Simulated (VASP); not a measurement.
# Ru (P6_3/mmc) in VASP: further runs

Runs on Ru. Level: r2SCAN. Tasks: single point.

All numbers are computed with VASP 6.6.1; they aren't measurements. Logs are shortened: lines on timing, memory, paths and dates and some standing lists are left out, and cuts for length are marked.

## (1) The cell of the first run

Symmetry: P6_3/mmc, No. 194, hexagonal system. The conventional cell has a = 2.703 Å, b = 2.703 Å, c = 4.264 Å, α = 90.00°, β = 90.00°, γ = 120.00°. Within 3.5 Å of Ru (site symmetry -6m2) lie 12 Ru at 2.64 to 2.70 Å.

## (2) Single point, r2SCAN

File POSCAR:

```
Ru
1.0
    2.7033707467      0.0000000000      0.0000000000
   -1.3516853734      2.3411877425      0.0000000000
    0.0000000000      0.0000000000      4.2640821151
Ru
2
Direct
    0.3333333333      0.6666666667      0.2500000000
    0.6666666667      0.3333333333      0.7500000000
```

File INCAR.step1:

```
ALGO = Normal ; EDIFF = 1E-4
ENCUT = 520 ; GGA = PE
ISMEAR = -1 ; LASPH = T
LCHARG = F ; LREAL = F
LWAVE = T ; NBANDS = 21
NELM = 80 ; PREC = Accurate
SIGMA = 0.08
```

File INCAR.step2:

```
ALGO = Normal ; EDIFF = 1E-7
ENCUT = 520 ; ISIF = 2
ISMEAR = -1 ; ISTART = 1
LASPH = T ; LCHARG = F
LMIXTAU = T ; LREAL = F
LWAVE = F ; METAGGA = R2SCAN
NBANDS = 21 ; NELM = 80
PREC = Accurate ; SIGMA = 0.08
```

File KPOINTS:

```
k-points
0
Gamma
  19 19 10
```

Potentials or basis: VASP PAW PBE potentials, release 64 (Ru_pv).

The run is started by

```bash
> cat potpaw_PBE.64/Ru_pv/POTCAR > POTCAR
> cp INCAR.step1 INCAR
> mpirun -np 1 vasp_std > vasp.out
> cp INCAR.step2 INCAR
> mpirun -np 1 vasp_std > vasp.out
```

OUTCAR:

```text
EDIFF = 1E-7
   ENCUT = 520
   ISIF = 2
   ISMEAR = -1
   ISTART = 1
   LASPH = T
   LREAL = F
   METAGGA = R2SCAN
   NELM = 80
   PREC = Accurate

 ion  position               nearest neighbor table
   1  0.333  0.667  0.250-   2 2.64   2 2.64   2 2.64   2 2.64   2 2.64   2 2.64
   2  0.667  0.333  0.750-   1 2.64   1 2.64   1 2.64   1 2.64   1 2.64   1 2.64

  LATTYP: Found a hexagonal cell.
 ALAT       =     2.7033707467
 C/A-ratio  =     1.5773205064

  Lattice vectors:

 A1 = (   2.7033707467,   0.0000000000,   0.0000000000)
 A2 = (  -1.3516853734,   2.3411877425,   0.0000000000)
 A3 = (   0.0000000000,   0.0000000000,   4.2640821151)

Analysis of symmetry for initial positions (statically):
=====================================================================
 Subroutine PRICEL returns:
 Original cell was already a primitive cell.

 Routine SETGRP: Setting up the symmetry group for a
 hexagonal supercell.

 Subroutine GETGRP returns: Found 24 space group operations
 (whereof 12 operations were pure point group operations)
 out of a pool of 24 trial point group operations.

The static configuration has the point symmetry D_3d.
 The point group associated with its full space group is D_6h.

Analysis of symmetry for dynamics (positions and initial velocities):
=====================================================================
 Subroutine PRICEL returns:
 Original cell was already a primitive cell.

 Routine SETGRP: Setting up the symmetry group for a
 hexagonal supercell.

 Subroutine GETGRP returns: Found 24 space group operations
 (whereof 12 operations were pure point group operations)
 out of a pool of 24 trial point group operations.

The dynamic configuration has the point symmetry D_3d.
 The point group associated with its full space group is D_6h.

 Subroutine INISYM returns: Found 24 space group operations
 (whereof 12 operations are pure point group operations),
 and found     1 'primitive' translations

----------------------------------------------------------------------------------------

                                     Primitive cell

  volume of cell :      26.9878

  direct lattice vectors                    reciprocal lattice vectors
     2.703370747  0.000000000  0.000000000     0.369908567  0.213566811  0.000000000
    -1.351685373  2.341187742  0.000000000     0.000000000  0.427133622  0.000000000
     0.000000000  0.000000000  4.264082115     0.000000000  0.000000000  0.234517060

  length of vectors
     2.703370747  2.703370747  4.264082115     0.427133622  0.427133622  0.234517060

  position of ions in fractional coordinates (direct lattice)
     0.333333333  0.666666667  0.250000000
     0.666666667  0.333333333  0.750000000

  ion indices of the primitive-cell ions
   primitive index   ion index
                 1           1
                 2           2

----------------------------------------------------------------------------------------

 KPOINTS: k-points

Automatic generation of k-mesh.
 Grid dimensions read from file:
 generate k-points for:   19   19   10

 Generating k-lattice:

  Cartesian coordinates                     Fractional coordinates (reciprocal lattice)
     0.019468872  0.011240358  0.000000000     0.052631579 -0.000000000  0.000000000
     0.000000000  0.022480717  0.000000000     0.000000000  0.052631579  0.000000000
     0.000000000  0.000000000  0.023451706     0.000000000  0.000000000  0.100000000

  Length of vectors
     0.022480717  0.022480717  0.023451706

  Shift w.r.t. Gamma in fractional coordinates (k-lattice)
     0.000000000  0.000000000  0.000000000

 Subroutine IBZKPT returns following result:
 ===========================================

 Found    240 irreducible k-points:

 Following reciprocal coordinates:
            Coordinates               Weight
  0.000000  0.000000  0.000000      1.000000
  0.052632  0.000000  0.000000      6.000000
  0.105263  0.000000  0.000000      6.000000
  0.157895  0.000000  0.000000      6.000000
  0.210526  0.000000  0.000000      6.000000
  0.263158  0.000000  0.000000      6.000000
[... 16 lines left out ...]
  0.263158  0.105263  0.000000     12.000000
  0.315789  0.105263  0.000000     12.000000
 [... further k-points ...]
   k-points           NKPTS =    240   k-points in BZ     NKDIM =    240   number of bands    NBANDS=     21
   number of dos      NEDOS =    301   number of ions     NIONS =      2
   total plane-waves  NPLWV =  12800
   dimension x,y,z NGX =    20 NGY =   20 NGZ =   32
   dimension x,y,z NGXF=    40 NGYF=   40 NGZF=   64
   ions per type =               2
   NGX,Y,Z   is equivalent  to a cutoff of  12.30, 12.30, 12.48 a.u.
   NGXF,Y,Z  is equivalent  to a cutoff of  24.60, 24.60, 24.95 a.u.
 SYSTEM =  unknown system
   PREC   = accura    normal or accurate (medium, high low for compatibility)
   ISTART =      1    job   : 0-new  1-cont  2-samecut
   ICHARG =      0    charge: 1-file 2-atom 10-const
   ISPIN  =      1    spin polarized calculation?
   LNONCOLLINEAR =      F non collinear calculations
   LSORBIT =      F    spin-orbit coupling
   LASPH  =      T    aspherical Exc in radial PAW
   ENCUT  =  520.0 eV  38.22 Ry    6.18 a.u.   5.03  5.03  7.93*2*pi/ulx,y,z
   NELM   =     80;   NELMIN=  2; NELMDL=  0     # of ELM steps
   EDIFF  = 0.1E-06   stopping-criterion for ELM
   LREAL  =      F    real-space projection
   EDIFFG = 0.1E-05   stopping-criterion for IOM
   NSW    =      0    number of steps for IOM
   IBRION =     -1    ionic relax: 0-MD 1-quasi-New 2-CG
   NFREE  =      0    steps in history (QN), initial steepest desc. (CG)
   ISIF   =      2    stress and relaxation
   ISYM   =      2    0-nonsym 1-usesym 2-fastsym
   POTIM  = 0.5000    time-step for ionic-motion
   TEBEG  =    0.0;   TEEND  =   0.0 temperature during run
   PSTRESS=    0.0 pullay stress
   NELECT =      28.0000    total number of electrons
   NUPDOWN=      -1.0000    fix difference up-down
   EMIN   =  10.00;   EMAX   =-10.00  energy-range for DOS
   EFERMI =   0.00;   METHOD = LEGACY
   ISMEAR =    -1;   SIGMA  =   0.08  broadening in eV -4-tet -1-fermi 0-gaus
   EFERMI_NEDOS =   21; number of points for ismear=-14 and -15
   IALGO  =     38    algorithm
   IMIX   =      4    mixing-type and parameters
     AMIX     =   0.40;   BMIX     =  1.00
     AMIX_MAG =   1.60;   BMIX_MAG =  1.00
  volume/ion in A,a.u.               =      13.49        91.06
  Fermi-wavevector in a.u.,A,eV,Ry     =   1.657315  3.131871 37.371023  2.746693
  Thomas-Fermi vector in A             =   2.745089
   LORBIT       =      0    0 simple, 1 ext, 2 COOP (PROOUT), +10 PAW based schemes
   METAGGA = R2SCAN    functional components
   LHFCALC =     F    Hartree Fock is set to
   AEXX    =    0.0000 exact exchange contribution
   IVDW    =     0    specifies the selected vdW correction
   LEPSILON=     F    determine dielectric tensor
   LRPA    =     F    only Hartree local field effects (RPA)
 non-spin polarized calculation
  energy-cutoff  :      520.00
  volume of cell :       26.99
 maximum number of plane-waves:       746
 NGX is ok and might be reduce to    20

 number of electron      28.0000004 magnetization

 Free energy of the ion-electron system (eV)
  ---------------------------------------------------
  ext. energy  EPLUGINS =         0.00000000
  ---------------------------------------------------
  free energy    TOTEN  =       -50.87325535 eV

  energy without entropy =      -50.84161885  energy(sigma->0) =      -50.85743710

 E-fermi :  12.8531     XC(G=0): -15.4519

 val. band max:       12.8524631398   @ k =   0.2632   0.2105   0.2000
 cond. band min:      12.8556393806   @ k =   0.1053   0.0526   0.4000
 fundamental gap:      0.0031762408
 Fermi energy:        12.8530997443

 k-point     1 :       0.0000    0.0000    0.0000
  band No.  band energies     occupation
      1     -32.2768      2.00000
      2     -31.2508      2.00000
      3     -31.2508      2.00000
      4     -31.0613      2.00000
      5     -31.0613      2.00000
      6     -31.0102      2.00000
[... 13 lines left out ...]
     20      21.2430      0.00000
     21      23.7954      0.00000

 k-point     2 :       0.0526    0.0000    0.0000
  band No.  band energies     occupation
      1     -32.2663      2.00000
      2     -31.2729      2.00000
      3     -31.2584      2.00000
      4     -31.0845      2.00000
      5     -31.0642      2.00000
      6     -31.0151      2.00000
[... 13 lines left out ...]
     20      21.2430      0.00000
     21      23.7789      0.00000

 k-point     3 :       0.1053    0.0000    0.0000
  band No.  band energies     occupation
      1     -32.2355      2.00000
      2     -31.3368      2.00000
      3     -31.2798      2.00000
      4     -31.1509      2.00000
      5     -31.0730      2.00000
      6     -31.0297      2.00000
[... 13 lines left out ...]
     20      21.2430      0.00000
     21      23.7263      0.00000

 k-point     4 :       0.1579    0.0000    0.0000
  band No.  band energies     occupation
      1     -32.1860      2.00000
      2     -31.4357      2.00000
      3     -31.3120      2.00000
      4     -31.2519      2.00000
      5     -31.0872      2.00000
      6     -31.0543      2.00000
[... 13 lines left out ...]
     20      21.2430      0.00000
     21      23.6354      0.00000

 k-point     5 :       0.2105    0.0000    0.0000
  band No.  band energies     occupation
      1     -32.1206      2.00000
      2     -31.5587      2.00000
      3     -31.3746      2.00000
      4     -31.3510      2.00000
      5     -31.1058      2.00000
      6     -31.0885      2.00000
[... 13 lines left out ...]
     20      21.2430      0.00000
     21      23.5159      0.00000
[... 382 lines left out ...]
     20      21.2430      0.00000
     21      23.5030      0.00000

 k-point    22 :       0.2105    0.1053    0.0000
  band No.  band energies     occupation
      1     -32.0176      2.00000
      2     -31.6898      2.00000
      3     -31.5824      2.00000
      4     -31.3765      2.00000
      5     -31.1696      2.00000
      6     -31.1470      2.00000
[... 13 lines left out ...]
     20      21.4772      0.00000
     21      23.4370      0.00000

 k-point    23 :       0.2632    0.1053    0.0000
  band No.  band energies     occupation
      1     -31.9345      2.00000
      2     -31.8115      2.00000
      3     -31.6691      2.00000
      4     -31.4382      2.00000
      5     -31.1987      2.00000
      6     -31.1968      2.00000
[... 13 lines left out ...]
     20      22.8160      0.00000
     21      23.3890      0.00000

 k-point    24 :       0.3158    0.1053    0.0000
  band No.  band energies     occupation
      1     -31.9173      2.00000
      2     -31.8505      2.00000
      3     -31.7426      2.00000
      4     -31.4903      2.00000
      5     -31.2555      2.00000
      6     -31.2199      2.00000
[... 13 lines left out ...]
     20      22.8332      0.00000
     21      24.0772      0.00000

 [... further k-points ...]
[... 5 lines left out ...]
  --------------------------------------------------------------------------------------
  -------------------------------------------------------------------------------------
  Total        0.2506933      0.2506933      0.2755887     -0.0000000     -0.0000000      0.0000000
  in kB       14.8828419     14.8828419     16.3607991     -0.0000000     -0.0000000      0.0000000
  external PRESSURE =      15.3754943 kB  Pullay stress =       0.0000000 kB

 VOLUME and BASIS-vectors are now :
 -----------------------------------------------------------------------------
  energy-cutoff  :      520.00
  volume of cell :       26.99
      direct lattice vectors                 reciprocal lattice vectors
     2.703370747  0.000000000  0.000000000     0.369908567  0.213566811  0.000000000
    -1.351685373  2.341187742  0.000000000     0.000000000  0.427133622  0.000000000
     0.000000000  0.000000000  4.264082115     0.000000000  0.000000000  0.234517060

 POSITION                                       TOTAL-FORCE (eV/Angst)
 -----------------------------------------------------------------------------------
     -0.00000      1.56079      1.06602        -0.000000      0.000000      0.000000
      1.35169      0.78040      3.19806         0.000000      0.000000      0.000000
 -----------------------------------------------------------------------------------
    total drift:                               -0.000000      0.000000     -0.000000

  FREE ENERGIE OF THE ION-ELECTRON SYSTEM (eV)
  ---------------------------------------------------
  free  energy   TOTEN  =       -50.8732553532 eV

  energy  without entropy=      -50.8416188549  energy(sigma->0) =      -50.85743710
```

It took 2.8 min on 1 thread of Intel Xeon 6975P-C (Granite Rapids), shared host; peak memory 0.22 GiB.

What came out:

| Item | Value |
| --- | --- |
| Free energy | -50.8733 eV |
| Pressure | 1.5 GPa |
| Band gap on the k mesh | zero (bands 14 and 15 overlap by 3.27 eV) |

Stress tensor (GPa, compression positive):
```
1.49 0.00 0.00
0.00 1.49 0.00
0.00 0.00 1.64
```

Caveat: the PAW data sets were made with another functional, which shifts forces and pressure a little.

(Continued in part 2 of 2.)
